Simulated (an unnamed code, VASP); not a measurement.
Two plane-wave programs on LiCl

```
CELL_PARAMETERS angstrom
0.00000 2.57502 2.57502
2.57502 0.00000 2.57502
2.57502 2.57502 0.00000
ATOMIC_POSITIONS crystal
Li 0.00000 0.00000 0.00000
Cl 0.50000 0.50000 0.50000
```

Alike in both runs: functional PBE; k mesh 8 × 8 × 8; no spin polarisation.

The unnamed code relaxed the structure, and its values are those at the end. VASP's run is a single point on that final structure, the one shown.

|  | VASP | unnamed code |
| --- | --- | --- |
| version | VASP 6.6.1 | unnamed code |
| potentials or method | VASP PAW PBE potentials, release 64 (Li_sv, Cl) | scalar-relativistic, plane waves, PAW |
| plane-wave cutoff (eV) | 750 | 420 |
| occupations | gaussian, width 0.01 eV | fixed |
| valence electrons in the cell | 10 | 10 |

```csv
,VASP,unnamed code,unnamed code less VASP
gap on the k mesh at the Fermi level (eV),6.27,6.26,-0.005
least direct gap on the mesh (eV),6.27,6.26,-0.005
pressure (GPa),-0.1,0.0,+0.08
```

Run times:

- unnamed code: 2.3 s of wall time on 1 thread of an Arm Neoverse V1, started by `dft run input.yaml --threads 1 --pin off --max-ram 2560MiB --backend cpu --events-out ev --progress --plain --runs-dir out`.

Each time is that of a single run on a host shared with other jobs, which can slow it. The unnamed code's time covers its whole relaxation, of 3 steps. The unnamed code was a development build.
